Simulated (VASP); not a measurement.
The system is SiO2.

```xyz
3
Lattice="0.0195 2.2836 2.2836 2.2836 0.0195 2.2836 2.2836 2.2836 0.0195" Properties=species:S:1:pos:R:3 pbc="T T T"
Si    0.0000    0.0000    0.0000
O     1.1484    1.1484    1.1484
O     3.4384    3.4384    3.4384
```

This cell differs from its parent crystal: strain along [111] +1.3%.

Base run:

```yaml
Program: VASP 6.6.1
Functional: PBE
Potentials_or_basis: VASP PAW PBE potentials, release 64 (Si, O)
Cutoff: 520 eV
k_mesh: 10 × 10 × 10
Occupations: fermi-dirac, width 0.02 eV
Spin: no spin polarisation
```

Its results: band gap on the k mesh 2.05 eV; pressure 6.5 GPa.

The run is repeated on the same cell with these changes: functional from PBE to r2SCAN; occupations from fermi-dirac, width 0.02 eV to gaussian, width 0.01 eV. What comes out?

Band gap on the k mesh 2.66 eV; pressure -3.2 GPa.

Caveats: the structure was generated, so it needn't be the stable form of SiO2; the cell stands under pressure (at least some runs); the cell stands under tension (at least some runs); the PAW data sets were made with another functional, which shifts forces and pressure a little (at least some runs).

A k mesh can miss the band edges.

Wall-clock times with 3 atoms in the input: PBE single point, 19 s; r2SCAN single point, 72 s. They ran on one MPI rank of Intel Xeon Platinum 8488C (Sapphire Rapids). Launch command: `mpirun -np 1 vasp_std > vasp.out`. Each time covers all that its run computed. The hosts were shared, so the times are rough.
